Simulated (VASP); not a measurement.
Set up this calculation in VASP 6.6.1, as the native input.

```
Task                   : single point
Functional             : PBE
Potentials or basis    : VASP PAW PBE potentials, release 64 (Ta_pv, O)
Cutoff                 : 600 eV
k mesh                 : 5 × 5 × 5
Occupations            : gaussian, width 0.2 eV
Spin                   : no spin polarisation
Dipole correction      : no
Further INCAR settings : ALGO = Normal; EDIFF = 1e-06; NBANDS = 26
```

The structure of TaO4 lies in POSCAR:

```
TaO4
1.0
   -1.9506462710      2.6239271831      2.6293827426
    1.9506462710     -2.6239271831      2.6293827426
    1.9506462710      2.6239271831     -2.6293827426
Ta O
1 4
Direct
    0.0000000000      0.5000000000      0.5000000000
    0.4679116696      0.2339552066      0.2339564630
    0.0000012564      0.7660447934      0.2339564630
    0.9999987436      0.2339552066      0.7660435370
    0.5320883304      0.7660447934      0.7660435370
```

The cell was generated, and may not be a known phase.

One way to write it, as run:

INCAR

```
SYSTEM = TaO4
ALGO = Normal
EDIFF = 1E-6
ENCUT = 600
GGA = PE
GGA_COMPAT = .FALSE.
ISIF = 2
ISMEAR = 0
LASPH = .TRUE.
LCHARG = .TRUE.
LELF = .TRUE.
LREAL = .FALSE.
LVHAR = .TRUE.
LWAVE = .FALSE.
NBANDS = 26
NELM = 120
PREC = Accurate
SIGMA = 0.2
```

KPOINTS

```
k-points
0
G
  5 5 5
  0 0 0
```

Potentials or basis: VASP PAW PBE potentials, release 64 (Ta_pv, O).

Run with:

```sh
$ cat potpaw_PBE.64/Ta_pv/POTCAR potpaw_PBE.64/O/POTCAR > POTCAR
$ mpirun -np 1 vasp_std > vasp.out
```

Results of the run:

```json
{
  "Pressure": "0.2 GPa",
  "Largest force": "0.097 eV/Å",
  "Band gap on the k mesh": "zero (an odd number of electrons rules out a gap without spin polarisation)"
}
```

Caveat: the k points lie up to 0.40 Å⁻¹ apart, too coarse for converged energies and pressures of a metal; spin-orbit coupling is left out, which moves the levels of the heavy elements; an odd number of electrons without spin polarisation forces a metal; a magnetic or distorted state may lie lower.

It took 39 s on 1 thread of Intel(R) Xeon(R) Processor (Emerald Rapids), with other jobs on the host, peak memory 0.22 GiB.
